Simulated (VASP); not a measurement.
**LuHf2O2: single point with PBE**

The system is LuHf2O2.

```
Lu Hf O
1.0
     3.42699    0.00000    0.00000
     0.00000    3.42699    0.00000
     0.00000    0.00000    7.87686
Lu Hf O
1 2 2
Direct
  0.00000 0.00000 0.00000
  0.50000 0.50000 0.66928
  0.50000 0.50000 0.33072
  0.50000 0.00000 0.50000
  0.00000 0.50000 0.50000
```

```json
{"Program": "VASP 6.6.1", "Task": "single point", "Functional": "PBE", "Potentials or basis": "VASP PAW PBE potentials, release 64 (Lu, Hf_pv, O)", "Cutoff": "600 eV", "k mesh": "12 × 12 × 6", "Occupations": "gaussian, width 0.1 eV", "Spin": "no spin polarisation"}
```

```json
{
 "Pressure": "-1.3 GPa",
 "Largest force": "0.347 eV/Å",
 "Band gap on the k mesh": "zero (an odd number of electrons rules out a gap without spin polarisation)"
}
```

Forces on the atoms (eV/Å):
```
Lu   0.000  0.000  0.000
Hf   0.000  0.000 -0.347
Hf   0.000  0.000  0.347
O    0.000  0.000  0.000
O    0.000  0.000  0.000
```

Stress tensor (GPa, compression positive):
```
-1.04  0.00  0.00
 0.00 -1.04  0.00
 0.00  0.00 -1.73
```

Levels at points of the mesh, in eV from the Fermi level:
| k point | band 27 | band 28 | band 29 | band 30 | band 31 | band 32 |
| --- | --- | --- | --- | --- | --- | --- |
| (0.00, 0.00, 0.00) | -1.84 | -0.59 | 0.08 | 1.32 | 2.10 | 2.60 |
| (0.50, 0.00, 0.00) | -1.10 | -0.60 | -0.15 | 0.59 | 1.21 | 1.91 |
| (0.50, 0.50, 0.00) | -0.55 | -0.38 | -0.38 | 0.27 | 0.33 | 0.33 |
| (0.00, 0.00, 0.50) | -1.94 | -0.76 | 0.48 | 0.57 | 1.32 | 3.17 |
| (0.50, 0.00, 0.50) | -1.28 | -0.59 | -0.47 | 0.78 | 1.30 | 2.19 |
| (0.50, 0.50, 0.50) | -0.60 | -0.60 | -0.55 | 0.73 | 0.73 | 1.39 |

Wall time 3.8 min on 1 thread of Oxide Virtual Turin-like Processor, on a shared host, peak memory 0.52 GiB.

Caveat: spin-orbit coupling is left out, which moves the levels of the heavy elements.
